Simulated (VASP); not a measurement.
# CdTe (F-43m) in VASP: notebook

Runs on CdTe. Level: PBE. Tasks: single point, relaxation of cell and atoms.

Everything below comes from runs of VASP 6.6.1. Logs are shortened: lines on timing, memory, paths and dates and some standing lists are left out, and cuts for length are marked.

## (1) The cell of the first run

Symmetry: F-43m, No. 216, cubic system. Conventional cell: a = 6.620 Å, b = 6.620 Å, c = 6.620 Å, α = 90.00°, β = 90.00°, γ = 90.00°. Cd (site symmetry -43m) has 4 Te at 2.87 Å within 3.8 Å. Te (site symmetry -43m) has 4 Cd at 2.87 Å within 3.8 Å.

## (2) Single point, PBE

INCAR reads:

```
PREC = Accurate
ENCUT = 520
EDIFF = 1E-7
ISMEAR = 0
SIGMA = 0.02
LREAL = False
LASPH = True
NELM = 60
ALGO = Normal
ISIF = 2
LWAVE = False
LCHARG = False
GGA = PE
NBANDS = 16
```

KPOINTS reads:

```
regular mesh
0
Gamma
  6 6 6
```

POSCAR reads:

```
CdTe
1.0
    0.0000000000      3.3100202321      3.3100202321
    3.3100202321      0.0000000000      3.3100202321
    3.3100202321      3.3100202321      0.0000000000
Cd Te
1 1
Direct
    0.0000000000      0.0000000000      0.0000000000
    0.2500000000      0.2500000000      0.2500000000
```

Potentials or basis: VASP PAW PBE potentials, release 64 (Cd, Te).

Launch:

```console
> cat potpaw_PBE.64/Cd/POTCAR potpaw_PBE.64/Te/POTCAR > POTCAR
> mpirun -np 1 vasp_std > vasp.out
```

OUTCAR:

```text
PREC = Accurate
   ENCUT = 520
   EDIFF = 1E-7
   ISMEAR = 0
   LREAL = False
   LASPH = True
   NELM = 60
   ISIF = 2
   GGA = PE

 ion  position               nearest neighbor table
   1  0.000  0.000  0.000-   2 2.87   2 2.87   2 2.87   2 2.87
   2  0.250  0.250  0.250-   1 2.87   1 2.87   1 2.87   1 2.87

  LATTYP: Found a face centered cubic cell.
 ALAT       =     6.6200404642

  Lattice vectors:

 A1 = (   0.0000000000,   3.3100202321,   3.3100202321)
 A2 = (   3.3100202321,   0.0000000000,   3.3100202321)
 A3 = (   3.3100202321,   3.3100202321,   0.0000000000)

Analysis of symmetry for initial positions (statically):
=====================================================================
 Subroutine PRICEL returns:
 Original cell was already a primitive cell.

 Routine SETGRP: Setting up the symmetry group for a
 face centered cubic supercell.

 Subroutine GETGRP returns: Found 24 space group operations
 (whereof 24 operations were pure point group operations)
 out of a pool of 48 trial point group operations.

The static configuration has the point symmetry T_d .

Analysis of symmetry for dynamics (positions and initial velocities):
=====================================================================
 Subroutine PRICEL returns:
 Original cell was already a primitive cell.

 Routine SETGRP: Setting up the symmetry group for a
 face centered cubic supercell.

 Subroutine GETGRP returns: Found 24 space group operations
 (whereof 24 operations were pure point group operations)
 out of a pool of 48 trial point group operations.

The dynamic configuration has the point symmetry T_d .

 Subroutine INISYM returns: Found 24 space group operations
 (whereof 24 operations are pure point group operations),
 and found     1 'primitive' translations

----------------------------------------------------------------------------------------

                                     Primitive cell

  volume of cell :      72.5307

  direct lattice vectors                    reciprocal lattice vectors
     0.000000000  3.310020232  3.310020232    -0.151056478  0.151056478  0.151056478
     3.310020232  0.000000000  3.310020232     0.151056478 -0.151056478  0.151056478
     3.310020232  3.310020232  0.000000000     0.151056478  0.151056478 -0.151056478

  length of vectors
     4.681075504  4.681075504  4.681075504     0.261637496  0.261637496  0.261637496

  position of ions in fractional coordinates (direct lattice)
     0.000000000  0.000000000  0.000000000
[... 68 lines left out ...]
   NELM   =     60;   NELMIN=  2; NELMDL= -5     # of ELM steps
   EDIFF  = 0.1E-06   stopping-criterion for ELM
   LREAL  =      F    real-space projection
   EDIFFG = 0.1E-05   stopping-criterion for IOM
   NSW    =      0    number of steps for IOM
   IBRION =     -1    ionic relax: 0-MD 1-quasi-New 2-CG
   NFREE  =      0    steps in history (QN), initial steepest desc. (CG)
   ISIF   =      2    stress and relaxation
   ISYM   =      2    0-nonsym 1-usesym 2-fastsym
   POTIM  = 0.5000    time-step for ionic-motion
   TEBEG  =    0.0;   TEEND  =   0.0 temperature during run
   PSTRESS=    0.0 pullay stress
   NELECT =      18.0000    total number of electrons
   NUPDOWN=      -1.0000    fix difference up-down
   EMIN   =  10.00;   EMAX   =-10.00  energy-range for DOS
   EFERMI =   0.00;   METHOD = LEGACY
   ISMEAR =     0;   SIGMA  =   0.02  broadening in eV -4-tet -1-fermi 0-gaus
   EFERMI_NEDOS =   21; number of points for ismear=-14 and -15
   IALGO  =     38    algorithm
   IMIX   =      4    mixing-type and parameters
     AMIX     =   0.40;   BMIX     =  1.00
     AMIX_MAG =   1.60;   BMIX_MAG =  1.00
  volume/ion in A,a.u.               =      36.27       244.73
  Fermi-wavevector in a.u.,A,eV,Ry     =   1.028786  1.944124 14.400413  1.058401
  Thomas-Fermi vector in A             =   2.162800
   LORBIT       =      0    0 simple, 1 ext, 2 COOP (PROOUT), +10 PAW based schemes
   GGA     = PE    functional components
   LHFCALC =     F    Hartree Fock is set to
   AEXX    =    0.0000 exact exchange contribution
   IVDW    =     0    specifies the selected vdW correction
   LEPSILON=     F    determine dielectric tensor
   LRPA    =     F    only Hartree local field effects (RPA)
 non-spin polarized calculation
 Gauss-broadening in eV      SIGMA  =   0.02
  energy-cutoff  :      520.00
  volume of cell :       72.53
 maximum number of plane-waves:      1980
   NGX = 17   NGY = 17   NGZ = 17

 number of electron      18.0000006 magnetization

 Free energy of the ion-electron system (eV)
  ---------------------------------------------------
  ext. energy  EPLUGINS =         0.00000000
  ---------------------------------------------------
  free energy    TOTEN  =        -4.80708591 eV

  energy without entropy =       -4.80708591  energy(sigma->0) =       -4.80708591

 E-fermi :   1.8942     XC(G=0):  -8.3035

 val. band max:        1.7938809605   @ k =   0.0000   0.0000   0.0000
 cond. band min:       2.3721711501   @ k =   0.0000   0.0000   0.0000
 fundamental gap:      0.5782901896
 Fermi energy:         1.8942253725

 k-point     1 :       0.0000    0.0000    0.0000
  band No.  band energies     occupation
      1      -9.0350      2.00000
      2      -6.2982      2.00000
      3      -6.2982      2.00000
      4      -6.2982      2.00000
      5      -6.0823      2.00000
      6      -6.0823      2.00000
[... 281 lines left out ...]
      3      -6.1871      2.00000
      4      -6.1202      2.00000
      5      -6.0709      2.00000
      6      -5.6112      2.00000
[... 8 lines left out ...]
     15      12.5989      0.00000
     16      12.9387      0.00000

------------------------ aborting loop because EDIFF is reached ----------------------------------------

  FORCE on cell =-STRESS in cart. coord.  units (eV):
  Direction    XX          YY          ZZ          XY          YZ          ZX
  --------------------------------------------------------------------------------------
  -------------------------------------------------------------------------------------
  Total        0.0386158      0.0386158      0.0386158     -0.0000000     -0.0000000     -0.0000000
  in kB        0.8530093      0.8530093      0.8530093     -0.0000000     -0.0000000     -0.0000000
  external PRESSURE =       0.8530093 kB  Pullay stress =       0.0000000 kB

 VOLUME and BASIS-vectors are now :
 -----------------------------------------------------------------------------
  energy-cutoff  :      520.00
  volume of cell :       72.53
      direct lattice vectors                 reciprocal lattice vectors
     0.000000000  3.310020232  3.310020232    -0.151056478  0.151056478  0.151056478
     3.310020232  0.000000000  3.310020232     0.151056478 -0.151056478  0.151056478
     3.310020232  3.310020232  0.000000000     0.151056478  0.151056478 -0.151056478

 POSITION                                       TOTAL-FORCE (eV/Angst)
 -----------------------------------------------------------------------------------
      0.00000      0.00000      0.00000         0.000000      0.000000      0.000000
      1.65501      1.65501      1.65501        -0.000000     -0.000000     -0.000000
 -----------------------------------------------------------------------------------
    total drift:                               -0.000000     -0.000000     -0.000001

  FREE ENERGIE OF THE ION-ELECTRON SYSTEM (eV)
  ---------------------------------------------------
  free  energy   TOTEN  =        -4.8070859057 eV

  energy  without entropy=       -4.8070859057  energy(sigma->0) =       -4.80708591
```

Wall time 14 s (1 thread of Intel Xeon Platinum 8559C (Emerald Rapids), shared host); peak memory 0.2 GiB.

Results:

```yaml
Free_energy: -4.8071 eV
Pressure: 0.1 GPa
Band_gap_on_the_k_mesh: 0.58 eV, direct
```

Levels at points of the mesh, in eV from the valence-band top:
```csv
k point,band 6,band 7,band 8,band 9,band 10,band 11,band 12,band 13
"(0.00, 0.00, 0.00)",-7.88,0.00,0.00,0.00,0.58,4.64,4.64,4.64
"(0.50, 0.00, 0.00)",-7.57,-4.08,-0.69,-0.69,1.75,5.21,5.21,7.01
"(0.50, 0.50, 0.00)",-7.45,-4.01,-1.66,-1.66,2.67,2.74,8.51,8.81
```

Caveat: spin-orbit coupling is left out, which moves the levels of the heavy elements.

[end of part 1 of 2]
